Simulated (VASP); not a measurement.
**HfTe3W3: single point with PBE**

Crystal: HfTe3W3.

```
Hf Te W
1.0
     3.12110    1.80197    4.46498
    -3.12110    1.80197    4.46498
     0.00000   -3.60393    4.46498
Hf Te W
1 3 3
Cartesian
  0.0000 0.0000 0.0000
  -1.5605 -0.9010 4.4650
  0.0000 1.8020 4.4650
  1.5605 -0.9010 4.4650
  1.5605 0.9010 2.2325
  0.0000 -1.8020 2.2325
  -1.5605 0.9010 2.2325
```

The cell was generated, and may not be a known phase.

| Quantity | Value |
| --- | --- |
| Program | VASP 6.6.1 |
| Task | single point |
| Functional | PBE |
| Potentials or basis | VASP PAW PBE potentials, release 64 (Hf_pv, Te, W_sv) |
| Cutoff | 500 eV |
| k mesh | 3 × 3 × 3 |
| Occupations | gaussian, width 0.2 eV |
| Spin | no spin polarisation |

- Pressure: -0.3 GPa
- Band gap on the k mesh: zero (bands 35 and 36 overlap by 0.36 eV)

Stress tensor (GPa, compression positive):
```
-0.20  0.00  0.00
 0.00 -0.20  0.00
 0.00  0.00 -0.39
```

Levels at points of the mesh, in eV from the Fermi level:
```csv
k point,band 32,band 33,band 34,band 35,band 36,band 37,band 38,band 39
"(0.00, 0.00, 0.00)",-0.24,-0.14,0.06,0.06,0.11,0.44,0.44,1.01
```

It took 85 s on 1 thread of Intel Xeon 8481C, on a shared host, peak memory 0.26 GiB.

Caveat: the k points lie up to 0.42 Å⁻¹ apart; spin-orbit coupling is left out, which moves the levels of the heavy elements.
